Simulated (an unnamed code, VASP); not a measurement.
One calculation of Al, two programs

```
Al
1.0
     2.79026    0.00000    0.00000
    -1.39513    2.41644    0.00000
     0.18592    0.00000    4.64792
Al
2
Cartesian
  1.5346 0.8017 3.4859
  0.0465 1.6147 1.1620
```

Change from the starting cell: shear of c along a, cell held, atoms relaxed: +4.0 %.

Alike in both runs: functional PBEsol; dispersion D3(BJ); k mesh 24 × 24 × 12; occupations gaussian, width 0.1 eV; no spin polarisation.

The unnamed code relaxed the structure, and its values are those at the end. VASP's run is a single point on that final structure, the one shown.

|  | VASP | unnamed code |
| --- | --- | --- |
| version | VASP 6.6.1 | unnamed code |
| potentials or method | VASP PAW PBE potentials, release 64 (Al) | scalar-relativistic, plane waves, PAW |
| plane-wave cutoff (eV) | 520 | 420 |
| valence electrons in the cell | 6 | 6 |

```tsv
	VASP	unnamed code	unnamed code less VASP
gap on the k mesh at the Fermi level (eV)	none	none	-
pressure (GPa)	0.2	0.1	-0.08
```

VASP's potentials were made for PBE, not for PBEsol. A gap of «none» marks a metal or a gap that the smearing closes. The unnamed code's warnings: stress scf threshold loose.

How long it took:

|  | unnamed code | VASP |
| --- | --- | --- |
| wall time | 82 s | not given |
| run on | 1 thread | 1 core |
| processor | Arm Neoverse N1 | AMD EPYC 9R14 (Zen 4) |
| launch command | `dft run input.yaml --threads 1 --pin off --max-ram 2560MiB --backend cpu --events-out ev --progress --plain --runs-dir out` | `mpirun -np 1 vasp_std > vasp.out` |

Each run was timed once on a shared host, so it is rough. The unnamed code's time covers its whole relaxation, of 2 steps. The unnamed code was a development build.
